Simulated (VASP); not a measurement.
# Si3Sb2Te (P1) in VASP: single point with PBE

Aim: the single point of Si3Sb2Te with PBE.

All numbers are computed with VASP 6.6.1; they aren't measurements. Logs are shortened: lines on timing, memory, paths and dates and some standing lists are left out, and cuts for length are marked.

## Step 1: The cell of the first run

The typed cell holds 6 atoms: a = 4.096 Å, b = 5.561 Å, c = 6.534 Å, α = 108.82°, β = 105.22°, γ = 93.63°.

The cell was generated, and may not be a known phase.

## Step 2: Single point, PBE

Contents of INCAR:

```
SYSTEM = Si3Sb2Te
ALGO = Normal
EDIFF = 1E-6
ENCUT = 500
GGA = PE
GGA_COMPAT = .False.
ISIF = 2
ISMEAR = 0
LASPH = .True.
LCHARG = .False.
LREAL = .False.
LWAVE = .False.
NBANDS = 23
NELM = 120
PREC = Accurate
SIGMA = 0.1
```

Contents of KPOINTS:

```
k-points
0
Gamma
  4 4 4
  0 0 0
```

Contents of POSCAR:

```
Si3Sb2Te
1.0
    4.0964116189      0.0000000000      0.0000000000
   -0.3519950086      5.5495426990      0.0000000000
   -1.7151037028     -2.2203733680      5.9011384759
Si Sb Te
3 2 1
Direct
    0.1546510663      0.5786271551      0.9708003946
    0.5059801642      0.9261870684      0.6652638966
    0.8332390046      0.2531485546      0.3190863395
    0.1322403853      0.0819758047      0.9738194473
    0.4645623791      0.4137026162      0.6413846727
    0.7843260104      0.7463587610      0.3046442594
```

Potentials or basis: VASP PAW PBE potentials, release 64 (Si, Sb, Te).

Command:

```console
$ cat potpaw_PBE.64/Si/POTCAR potpaw_PBE.64/Sb/POTCAR potpaw_PBE.64/Te/POTCAR > POTCAR
$ mpirun -np 1 vasp_std > vasp.out
```

OUTCAR:

```text
SYSTEM = Si3Sb2Te
   EDIFF = 1E-6
   ENCUT = 500
   GGA = PE
   ISIF = 2
   ISMEAR = 0
   LASPH = .True.
   LREAL = .False.
   NELM = 120
   PREC = Accurate

 ion  position               nearest neighbor table
   1  0.155  0.579  0.971-   5 2.72   4 2.76   6 2.78   4 2.80   6 2.92   5 2.94
   2  0.506  0.926  0.665-   4 2.70   5 2.78   5 2.80   4 2.80   6 2.81   6 3.12
   3  0.833  0.253  0.319-   5 2.75   4 2.78   6 2.78   6 2.79   5 2.85   4 3.02
   4  0.132  0.082  0.974-   2 2.70   1 2.76   3 2.78   2 2.80   1 2.80   3 3.02   5 3.71
   5  0.465  0.414  0.641-   1 2.72   3 2.75   2 2.78   2 2.80   3 2.85   1 2.94   4 3.71   6 3.72

   6  0.784  0.746  0.305-   1 2.78   3 2.78   3 2.79   2 2.81   1 2.92   2 3.12   5 3.72

  LATTYP: Found a triclinic cell.
 ALAT       =     5.5606946197
 B/A-ratio  =     1.2790426692
 C/A-ratio  =     2.4559698109
 COS(alpha) =     0.0062883980
 COS(beta)  =     0.5235037854
 COS(gamma) =     0.8182930924

  Lattice vectors:

 A1 = (   0.3519950086,  -5.5495426990,   0.0000000000)
 A2 = (   4.4484066275,  -5.5495426990,   0.0000000000)
 A3 = (  -9.5559319320,  -7.7699160670,   5.9011384759)

Analysis of symmetry for initial positions (statically):
=====================================================================
 Subroutine PRICEL returns:
 Original cell was already a primitive cell.

 Routine SETGRP: Setting up the symmetry group for a
 triclinic supercell.

 Subroutine GETGRP returns: Found  1 space group operations
 (whereof  1 operations were pure point group operations)
 out of a pool of  2 trial point group operations.

The static configuration has the point symmetry C_1 .

Analysis of symmetry for dynamics (positions and initial velocities):
=====================================================================
 Subroutine PRICEL returns:
 Original cell was already a primitive cell.

 Routine SETGRP: Setting up the symmetry group for a
 triclinic supercell.

 Subroutine GETGRP returns: Found  1 space group operations
 (whereof  1 operations were pure point group operations)
 out of a pool of  2 trial point group operations.

The dynamic configuration has the point symmetry C_1 .

 Subroutine INISYM returns: Found  1 space group operations
 (whereof  1 operations are pure point group operations),
 and found     1 'primitive' translations

----------------------------------------------------------------------------------------

                                     Primitive cell

  volume of cell :     134.1518

  direct lattice vectors                    reciprocal lattice vectors
     4.096411619  0.000000000  0.000000000     0.244116093  0.015483735  0.076775708
    -0.351995009  5.549542699  0.000000000     0.000000000  0.180195028  0.067800517
    -1.715103703 -2.220373368  5.901138476     0.000000000  0.000000000  0.169458826

  length of vectors
     4.096411619  5.560694620  6.534146763     0.256372624  0.192528331  0.169458826

  position of ions in fractional coordinates (direct lattice)
     0.154651066  0.578627155  0.970800395
     0.505980164  0.926187068  0.665263897
     0.833239005  0.253148555  0.319086339
     0.132240385  0.081975805  0.973819447
     0.464562379  0.413702616  0.641384673
     0.784326010  0.746358761  0.304644259

  ion indices of the primitive-cell ions
   primitive index   ion index
                 1           1
                 2           2
                 3           3
                 4           4
                 5           5
                 6           6

----------------------------------------------------------------------------------------

 KPOINTS: k-points

Automatic generation of k-mesh.
 Grid dimensions read from file:
 generate k-points for:    4    4    4

 Generating k-lattice:

  Cartesian coordinates                     Fractional coordinates (reciprocal lattice)
     0.061029023  0.003870934  0.019193927     0.250000000 -0.000000000 -0.000000000
     0.000000000  0.045048757  0.016950129     0.000000000  0.250000000  0.000000000
     0.000000000  0.000000000  0.042364707     0.000000000  0.000000000  0.250000000

  Length of vectors
     0.064093156  0.048132083  0.042364707

  Shift w.r.t. Gamma in fractional coordinates (k-lattice)
     0.000000000  0.000000000  0.000000000

 Subroutine IBZKPT returns following result:
 ===========================================

 Found     36 irreducible k-points:

 Following reciprocal coordinates:
            Coordinates               Weight
  0.000000  0.000000  0.000000      1.000000
  0.250000  0.000000  0.000000      2.000000
  0.500000  0.000000  0.000000      1.000000
  0.000000  0.250000 -0.000000      2.000000
  0.250000  0.250000  0.000000      2.000000
  0.500000  0.250000 -0.000000      2.000000
[... 16 lines left out ...]
  0.000000 -0.250000  0.250000      2.000000
  0.250000 -0.250000  0.250000      2.000000
 [... further k-points ...]
   k-points           NKPTS =     36   k-points in BZ     NKDIM =     36   number of bands    NBANDS=     23
   number of dos      NEDOS =    301   number of ions     NIONS =      6
   total plane-waves  NPLWV =  60480
   dimension x,y,z NGX =    30 NGY =   42 NGZ =   48
   dimension x,y,z NGXF=    60 NGYF=   84 NGZF=   96
   ions per type =               3   2   1
   NGX,Y,Z   is equivalent  to a cutoff of  12.17, 12.56, 12.21 a.u.
   NGXF,Y,Z  is equivalent  to a cutoff of  24.35, 25.11, 24.42 a.u.
 SYSTEM =  Si3Sb2Te
   PREC   = accura    normal or accurate (medium, high low for compatibility)
   ISTART =      0    job   : 0-new  1-cont  2-samecut
   ICHARG =      2    charge: 1-file 2-atom 10-const
   ISPIN  =      1    spin polarized calculation?
   LNONCOLLINEAR =      F non collinear calculations
   LSORBIT =      F    spin-orbit coupling
   LASPH  =      T    aspherical Exc in radial PAW
   ENCUT  =  500.0 eV  36.75 Ry    6.06 a.u.   7.47 10.14 11.91*2*pi/ulx,y,z
   NELM   =    120;   NELMIN=  2; NELMDL= -5     # of ELM steps
   EDIFF  = 0.1E-05   stopping-criterion for ELM
   LREAL  =      F    real-space projection
   EDIFFG = 0.1E-04   stopping-criterion for IOM
   NSW    =      0    number of steps for IOM
   IBRION =     -1    ionic relax: 0-MD 1-quasi-New 2-CG
   NFREE  =      0    steps in history (QN), initial steepest desc. (CG)
   ISIF   =      2    stress and relaxation
   ISYM   =      2    0-nonsym 1-usesym 2-fastsym
   POTIM  = 0.5000    time-step for ionic-motion
   TEBEG  =    0.0;   TEEND  =   0.0 temperature during run
   PSTRESS=    0.0 pullay stress
   NELECT =      28.0000    total number of electrons
   NUPDOWN=      -1.0000    fix difference up-down
   EMIN   =  10.00;   EMAX   =-10.00  energy-range for DOS
   EFERMI =   0.00;   METHOD = LEGACY
   ISMEAR =     0;   SIGMA  =   0.10  broadening in eV -4-tet -1-fermi 0-gaus
   EFERMI_NEDOS =   21; number of points for ismear=-14 and -15
   IALGO  =     38    algorithm
   IMIX   =      4    mixing-type and parameters
     AMIX     =   0.40;   BMIX     =  1.00
     AMIX_MAG =   1.60;   BMIX_MAG =  1.00
  volume/ion in A,a.u.               =      22.36       150.88
  Fermi-wavevector in a.u.,A,eV,Ry     =   0.971096  1.835105 12.830656  0.943027
  Thomas-Fermi vector in A             =   2.101285
   LORBIT       =      0    0 simple, 1 ext, 2 COOP (PROOUT), +10 PAW based schemes
   GGA     = PE    functional components
   LHFCALC =     F    Hartree Fock is set to
   AEXX    =    0.0000 exact exchange contribution
   IVDW    =     0    specifies the selected vdW correction
   LEPSILON=     F    determine dielectric tensor
   LRPA    =     F    only Hartree local field effects (RPA)
 non-spin polarized calculation
 Gauss-broadening in eV      SIGMA  =   0.10
  energy-cutoff  :      500.00
  volume of cell :      134.15
 maximum number of plane-waves:      3420
 NGX is ok and might be reduce to    30

 number of electron      28.0000000 magnetization

 Free energy of the ion-electron system (eV)
  ---------------------------------------------------
  ext. energy  EPLUGINS =         0.00000000
  ---------------------------------------------------
  free energy    TOTEN  =       -25.90617970 eV

  energy without entropy =      -25.89482168  energy(sigma->0) =      -25.90050069

 E-fermi :   8.0114     XC(G=0): -10.1727

 val. band max:        8.0068067345   @ k =  -0.2500   0.5000   0.2500
 cond. band min:       8.0296595764   @ k =   0.0000   0.2500   0.2500
 fundamental gap:      0.0228528419
 Fermi energy:         8.0113518813

 k-point     1 :       0.0000    0.0000    0.0000
  band No.  band energies     occupation
      1      -5.4094      2.00000
      2      -2.6103      2.00000
      3      -1.2640      2.00000
      4       0.1581      2.00000
      5       0.2568      2.00000
      6       2.5013      2.00000
[... 15 lines left out ...]
     22      12.6108      0.00000
     23      13.0821      0.00000

 k-point     2 :       0.2500    0.0000    0.0000
  band No.  band energies     occupation
      1      -4.9138      2.00000
      2      -2.5703      2.00000
      3      -1.2688      2.00000
      4       0.4495      2.00000
      5       0.9370      2.00000
      6       2.6848      2.00000
[... 15 lines left out ...]
     22      13.5233      0.00000
     23      13.7242      0.00000

 k-point     3 :       0.5000    0.0000    0.0000
  band No.  band energies     occupation
      1      -4.0479      2.00000
      2      -2.6623      2.00000
      3      -1.8029      2.00000
      4       0.9570      2.00000
      5       1.2944      2.00000
      6       1.6659      2.00000
[... 15 lines left out ...]
     22      13.7373      0.00000
     23      14.6208      0.00000
[... 495 lines left out ...]
 k-point    23 :       0.0000   -0.2500    0.2500
  band No.  band energies     occupation
      1      -5.0900      2.00000
      2      -2.9336      2.00000
      3      -1.8396      2.00000
      4      -0.6633      2.00000
      5       0.5656      2.00000
      6       3.5754      2.00000
[... 15 lines left out ...]
     22      12.1937      0.00000
     23      12.5150      0.00000

 k-point    24 :       0.2500   -0.2500    0.2500
  band No.  band energies     occupation
      1      -4.5760      2.00000
      2      -2.8194      2.00000
      3      -1.7265      2.00000
      4       0.0921      2.00000
      5       0.3363      2.00000
      6       2.0601      2.00000
[... 15 lines left out ...]
     22      12.6732      0.00000
     23      13.3881      0.00000

 [... further k-points ...]

------------------------ aborting loop because EDIFF is reached ----------------------------------------

  FORCE on cell =-STRESS in cart. coord.  units (eV):
  Direction    XX          YY          ZZ          XY          YZ          ZX
  --------------------------------------------------------------------------------------
  -------------------------------------------------------------------------------------
  Total        0.2219061      3.9373959      1.6651702      1.7301456     -1.4100081     -1.3667447
  in kB        2.6502281     47.0243793     19.8871534     20.6631552    -16.8397480    -16.3230529
  external PRESSURE =      23.1872536 kB  Pullay stress =       0.0000000 kB

 VOLUME and BASIS-vectors are now :
 -----------------------------------------------------------------------------
  energy-cutoff  :      500.00
  volume of cell :      134.15
      direct lattice vectors                 reciprocal lattice vectors
     4.096411619  0.000000000  0.000000000     0.244116093  0.015483735  0.076775708
    -0.351995009  5.549542699  0.000000000     0.000000000  0.180195028  0.067800517
    -1.715103703 -2.220373368  5.901138476     0.000000000  0.000000000  0.169458826

 POSITION                                       TOTAL-FORCE (eV/Angst)
 -----------------------------------------------------------------------------------
     -1.23518      1.05558      5.72883        -0.016975     -0.010631      0.229145
      0.60569      3.66278      3.92581         0.084405     -0.012568     -0.090678
      2.77692      0.69637      1.88297        -0.026548     -0.041516      0.020724
     -1.15735     -1.70731      5.74664        -0.067288     -0.009842      0.155911
      0.65738      0.87175      3.78490         0.063226      0.002275     -0.290581
      2.42771      3.46553      1.79775        -0.036819      0.072283     -0.024522
 -----------------------------------------------------------------------------------
    total drift:                                0.000335      0.000109      0.000258

  FREE ENERGIE OF THE ION-ELECTRON SYSTEM (eV)
  ---------------------------------------------------
  free  energy   TOTEN  =       -25.9061797022 eV

  energy  without entropy=      -25.8948216843  energy(sigma->0) =      -25.90050069
```

Wall time 2.4 min (1 thread of Intel Xeon 8481C, shared host); peak memory 0.29 GiB.

What came out:

```yaml
Free_energy: -25.9062 eV
Pressure: 2.3 GPa
Largest_force: 0.297 eV/Å
Band_gap_on_the_k_mesh: zero (bands 14 and 15 overlap by 1.69 eV)
```

Forces in eV/Å, atoms in the order of the input:
```
Si  -0.017 -0.011  0.229
Si   0.084 -0.013 -0.091
Si  -0.027 -0.042  0.021
Sb  -0.067 -0.010  0.156
Sb   0.063  0.002 -0.291
Te  -0.037  0.072 -0.025
```

Stress tensor (GPa, compression positive):
```
 0.27  2.07 -1.63
 2.07  4.70 -1.68
-1.63 -1.68  1.99
```

Levels at points of the mesh, in eV from the Fermi level:
```tsv
k point	band 11	band 12	band 13	band 14	band 15	band 16	band 17	band 18
(0.00, 0.00, 0.00)	-1.91	-1.79	-1.50	-0.92	-0.23	2.73	3.48	3.79
(0.50, 0.00, 0.00)	-3.67	-3.28	-3.12	-0.46	-0.23	1.77	2.50	2.99
(0.00, 0.50, 0.00)	-1.37	-1.23	-0.73	-0.64	-0.07	0.22	0.79	1.05
(0.50, 0.50, 0.00)	-1.01	-0.34	0.42	0.49	0.64	0.98	1.11	1.18
(0.00, 0.00, 0.50)	-2.47	-0.86	-0.18	0.54	0.69	1.15	1.29	1.70
(0.50, 0.00, 0.50)	-3.30	-3.08	-2.52	-0.59	-0.27	2.11	2.15	2.64
(0.00, 0.50, 0.50)	-1.44	-1.15	-0.97	-0.04	0.38	1.06	1.94	2.26
(0.50, 0.50, 0.50)	-1.06	-0.88	0.06	0.38	0.73	1.19	1.37	1.58
```

Caveat: the k points lie up to 0.40 Å⁻¹ apart, too coarse for converged energies and pressures of a metal; spin-orbit coupling is left out, which moves the levels of the heavy elements.

The gap in the log of VASP goes by the Fermi energy; the results here count the filled bands.